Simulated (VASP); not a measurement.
# CO2 (P4_32_12) in VASP: single point with LDA

Aim: the single point of CO2 with LDA.

Everything below comes from runs of VASP 6.6.1. Logs are shortened: lines on timing, memory, paths and dates and some standing lists are left out, and cuts for length are marked.

## 1. The cell of the first run

It takes space group P4_32_12 (No. 96, tetragonal). The conventional cell has a = 3.978 Å, b = 3.978 Å, c = 5.509 Å, α = 90.00°, β = 90.00°, γ = 90.00°. Within 1.8 Å of C (site symmetry 2) lie 4 O at 1.36 to 1.40 Å. O (site symmetry 1) has 2 C at 1.36 to 1.40 Å within 1.8 Å.

## 2. Single point, LDA

Input file INCAR:

```
SYSTEM = CO2
PREC = Accurate ; ENCUT = 1340
EDIFF = 1E-6 ; ISMEAR = 0
SIGMA = 0.02 ; LREAL = .FALSE.
LASPH = .TRUE. ; NELM = 120
ALGO = Normal ; ISIF = 2
LWAVE = .FALSE. ; LCHARG = .FALSE.
NBANDS = 44 ; GGA_COMPAT = .FALSE.
```

Input file KPOINTS:

```
regular mesh
0
G
  6 6 4
  0 0 0
```

Input file POSCAR:

```
CO2
1.0
    3.9778644064      0.0000000000      0.0000000000
    0.0000000000      3.9778644064      0.0000000000
    0.0000000000      0.0000000000      5.5088751613
C O
4 8
Direct
    0.1843681724      0.1843681724      0.0000000000
    0.3156318276      0.6843681724      0.7500000000
    0.6843681724      0.3156318276      0.2500000000
    0.8156318276      0.8156318276      0.5000000000
    0.6609029315      0.7268815401      0.7108916650
    0.3390970685      0.2731184599      0.2108916650
    0.7268815401      0.6609029315      0.2891083350
    0.2268815401      0.8390970685      0.9608916650
    0.2731184599      0.3390970685      0.7891083350
    0.1609029315      0.7731184599      0.5391083350
    0.8390970685      0.2268815401      0.0391083350
    0.7731184599      0.1609029315      0.4608916650
```

Potentials or basis: VASP PAW LDA potentials, release 64 (C_h, O_h).

Launch:

```bash
$ cat potpaw_LDA.64/C_h/POTCAR potpaw_LDA.64/O_h/POTCAR > POTCAR
$ mpirun -np 1 vasp_std > vasp.out
```

OUTCAR:

```text
SYSTEM = CO2
   PREC = Accurate
   ENCUT = 1340
   EDIFF = 1E-6
   ISMEAR = 0
   LREAL = .FALSE.
   LASPH = .TRUE.
   NELM = 120
   ISIF = 2

 ion  position               nearest neighbor table
   1  0.184  0.184  0.000-   6 1.36   9 1.36   8 1.40  11 1.40
   2  0.316  0.684  0.750-   8 1.36  10 1.36   9 1.40   5 1.40
   3  0.684  0.316  0.250-  11 1.36  12 1.36   6 1.40   7 1.40
   4  0.816  0.816  0.500-   5 1.36   7 1.36  10 1.40  12 1.40
   5  0.661  0.727  0.711-   4 1.36   2 1.40
   6  0.339  0.273  0.211-   1 1.36   3 1.40
   7  0.727  0.661  0.289-   4 1.36   3 1.40
   8  0.227  0.839  0.961-   2 1.36   1 1.40
   9  0.273  0.339  0.789-   1 1.36   2 1.40
  10  0.161  0.773  0.539-   2 1.36   4 1.40
  11  0.839  0.227  0.039-   3 1.36   1 1.40
  12  0.773  0.161  0.461-   3 1.36   4 1.40

  LATTYP: Found a simple tetragonal cell.
 ALAT       =     3.9778644064
 C/A-ratio  =     1.3848825899

  Lattice vectors:

 A1 = (   3.9778644064,   0.0000000000,   0.0000000000)
 A2 = (   0.0000000000,   3.9778644064,   0.0000000000)
 A3 = (   0.0000000000,   0.0000000000,   5.5088751613)

Analysis of symmetry for initial positions (statically):
=====================================================================
 Subroutine PRICEL returns:
 Original cell was already a primitive cell.

 Routine SETGRP: Setting up the symmetry group for a
 simple tetragonal supercell.

 Subroutine GETGRP returns: Found  8 space group operations
 (whereof  2 operations were pure point group operations)
 out of a pool of 16 trial point group operations.

The static configuration has the point symmetry C_2 .
 The point group associated with its full space group is D_4 .

Analysis of symmetry for dynamics (positions and initial velocities):
=====================================================================
 Subroutine PRICEL returns:
 Original cell was already a primitive cell.

 Routine SETGRP: Setting up the symmetry group for a
 simple tetragonal supercell.

 Subroutine GETGRP returns: Found  8 space group operations
 (whereof  2 operations were pure point group operations)
 out of a pool of 16 trial point group operations.

The dynamic configuration has the point symmetry C_2 .
 The point group associated with its full space group is D_4 .

 Subroutine INISYM returns: Found  8 space group operations
 (whereof  2 operations are pure point group operations),
 and found     1 'primitive' translations

----------------------------------------------------------------------------------------
[... 127 lines left out ...]
   EFERMI =   0.00;   METHOD = LEGACY
   ISMEAR =     0;   SIGMA  =   0.02  broadening in eV -4-tet -1-fermi 0-gaus
   EFERMI_NEDOS =   21; number of points for ismear=-14 and -15
   IALGO  =     38    algorithm
   IMIX   =      4    mixing-type and parameters
     AMIX     =   0.40;   BMIX     =  1.00
     AMIX_MAG =   1.60;   BMIX_MAG =  1.00
  volume/ion in A,a.u.               =       7.26        49.02
  Fermi-wavevector in a.u.,A,eV,Ry     =   1.476887  2.790911 29.676953  2.181194
  Thomas-Fermi vector in A             =   2.591358
   LORBIT       =      0    0 simple, 1 ext, 2 COOP (PROOUT), +10 PAW based schemes
   GGA     = CA    functional components
   LHFCALC =     F    Hartree Fock is set to
   AEXX    =    0.0000 exact exchange contribution
   IVDW    =     0    specifies the selected vdW correction
   LEPSILON=     F    determine dielectric tensor
   LRPA    =     F    only Hartree local field effects (RPA)
 non-spin polarized calculation
 Gauss-broadening in eV      SIGMA  =   0.02
  energy-cutoff  :     1340.00
  volume of cell :       87.17
 maximum number of plane-waves:      9736
 NGX is ok and might be reduce to    48

 number of electron      64.0000000 magnetization

 Free energy of the ion-electron system (eV)
  ---------------------------------------------------
  ext. energy  EPLUGINS =         0.00000000
  ---------------------------------------------------
  free energy    TOTEN  =       -97.95188919 eV

  energy without entropy =      -97.95188919  energy(sigma->0) =      -97.95188919

 E-fermi :   4.6542     XC(G=0): -12.1792

 val. band max:        4.4895253677   @ k =   0.0000   0.0000   0.0000
 cond. band min:      11.0259321614   @ k =   0.0000   0.0000   0.2500
 fundamental gap:      6.5364067937
 Fermi energy:         4.6542180506

 k-point     1 :       0.0000    0.0000    0.0000
  band No.  band energies     occupation
      1     -20.4353      2.00000
      2     -18.3965      2.00000
      3     -18.3965      2.00000
      4     -15.1587      2.00000
      5     -14.8679      2.00000
      6     -14.8012      2.00000
[... 1117 lines left out ...]
     43      16.8895      0.00000
     44      16.9788      0.00000

 [... further k-points ...]

------------------------ aborting loop because EDIFF is reached ----------------------------------------

  FORCE on cell =-STRESS in cart. coord.  units (eV):
  Direction    XX          YY          ZZ          XY          YZ          ZX
  --------------------------------------------------------------------------------------
  -------------------------------------------------------------------------------------
  Total        0.3632299      0.3632299      0.5619048      0.0000000      0.0000000      0.0000000
  in kB        6.6762002      6.6762002     10.3278615      0.0000000      0.0000000      0.0000000
  external PRESSURE =       7.8934206 kB  Pullay stress =       0.0000000 kB

 VOLUME and BASIS-vectors are now :
 -----------------------------------------------------------------------------
  energy-cutoff  :     1340.00
  volume of cell :       87.17
      direct lattice vectors                 reciprocal lattice vectors
     3.977864406  0.000000000  0.000000000     0.251391173  0.000000000  0.000000000
     0.000000000  3.977864406  0.000000000     0.000000000  0.251391173  0.000000000
     0.000000000  0.000000000  5.508875161     0.000000000  0.000000000  0.181525261

 POSITION                                       TOTAL-FORCE (eV/Angst)
 -----------------------------------------------------------------------------------
      0.73339      0.73339      0.00000        -0.001286     -0.001286     -0.000000
      1.25554      2.72232      4.13166         0.001286     -0.001286     -0.000000
      2.72232      1.25554      1.37722        -0.001286      0.001286     -0.000000
      3.24447      3.24447      2.75444         0.001286      0.001286     -0.000000
      2.62898      2.89144      3.91621         0.033937     -0.013377      0.067971
      1.34888      1.08643      1.16178        -0.033937      0.013377      0.067971
      2.89144      2.62898      1.59266        -0.013377      0.033937     -0.067971
      0.90250      3.33781      5.29343        -0.013377     -0.033937      0.067971
      1.08643      1.34888      4.34710         0.013377     -0.033937     -0.067971
      0.64005      3.07536      2.96988         0.033937      0.013377     -0.067971
      3.33781      0.90250      0.21544        -0.033937     -0.013377     -0.067971
      3.07536      0.64005      2.53899         0.013377      0.033937      0.067971
 -----------------------------------------------------------------------------------
    total drift:                               -0.000000      0.000000      0.000000

  FREE ENERGIE OF THE ION-ELECTRON SYSTEM (eV)
  ---------------------------------------------------
  free  energy   TOTEN  =       -97.9518891931 eV

  energy  without entropy=      -97.9518891931  energy(sigma->0) =      -97.95188919
```

OSZICAR:

```text
N       E                     dE             d eps       ncg     rms          rms(c)
DAV:   1     0.695529981064E+03    0.69553E+03   -0.63448E+04  2640   0.307E+03
DAV:   2    -0.382417521939E+02   -0.73377E+03   -0.69331E+03  3404   0.500E+02
DAV:   3    -0.102652598527E+03   -0.64411E+02   -0.63581E+02  3328   0.143E+02
DAV:   4    -0.104280456889E+03   -0.16279E+01   -0.16180E+01  3560   0.220E+01
DAV:   5    -0.104319841996E+03   -0.39385E-01   -0.39322E-01  3320   0.343E+00    0.180E+01
DAV:   6    -0.981925498826E+02    0.61273E+01   -0.17562E+01  3288   0.230E+01    0.664E+00
DAV:   7    -0.980461119161E+02    0.14644E+00   -0.14839E+00  3368   0.678E+00    0.372E+00
DAV:   8    -0.979587677651E+02    0.87344E-01   -0.17391E-01  3184   0.300E+00    0.634E-01
DAV:   9    -0.979521248132E+02    0.66430E-02   -0.32677E-02  3328   0.114E+00    0.223E-01
DAV:  10    -0.979520000379E+02    0.12478E-03   -0.33947E-03  3248   0.383E-01    0.874E-02
DAV:  11    -0.979518855249E+02    0.11451E-03   -0.44018E-04  3256   0.125E-01    0.160E-02
DAV:  12    -0.979518892293E+02   -0.37044E-05   -0.36627E-05  3400   0.362E-02    0.535E-03
DAV:  13    -0.979518891931E+02    0.36216E-07   -0.11093E-06  2240   0.648E-03
   1 F= -.97951889E+02 E0= -.97951889E+02  d E =-.278568E-33
```

stdout:

```text
POSCAR found type information on POSCAR C O
 POSCAR found :  2 types and      12 ions
 scaLAPACK will be used
 LDA part: xc-table for (Slater(with rela. corr.)+CA(PZ))
 , standard interpolation
 POSCAR, INCAR and KPOINTS ok, starting setup
 FFT: planning ... GRIDC
 FFT: planning ... GRID_SOFT
 FFT: planning ... GRID
 WAVECAR not read
 entering main loop
```

It took 6.3 min on 1 thread of AMD EPYC 7R43 (Zen 3), shared host; peak memory 0.48 GiB.

Results:

```
Free energy            : -97.9519 eV
Pressure               : 0.8 GPa
Largest force          : 0.077 eV/Å
Band gap on the k mesh : 6.54 eV (least direct gap 6.76 eV)
```

Forces in eV/Å, atoms in the order of the input:
```
C   -0.001 -0.001  0.000
C    0.001 -0.001  0.000
C   -0.001  0.001  0.000
C    0.001  0.001  0.000
O    0.034 -0.013  0.068
O   -0.034  0.013  0.068
O   -0.013  0.034 -0.068
O   -0.013 -0.034  0.068
O    0.013 -0.034 -0.068
O    0.034  0.013 -0.068
O   -0.034 -0.013 -0.068
O    0.013  0.034  0.068
```

Stress tensor (GPa, compression positive):
```
0.67 0.00 0.00
0.00 0.67 0.00
0.00 0.00 1.03
```

A k mesh can miss the band edges.
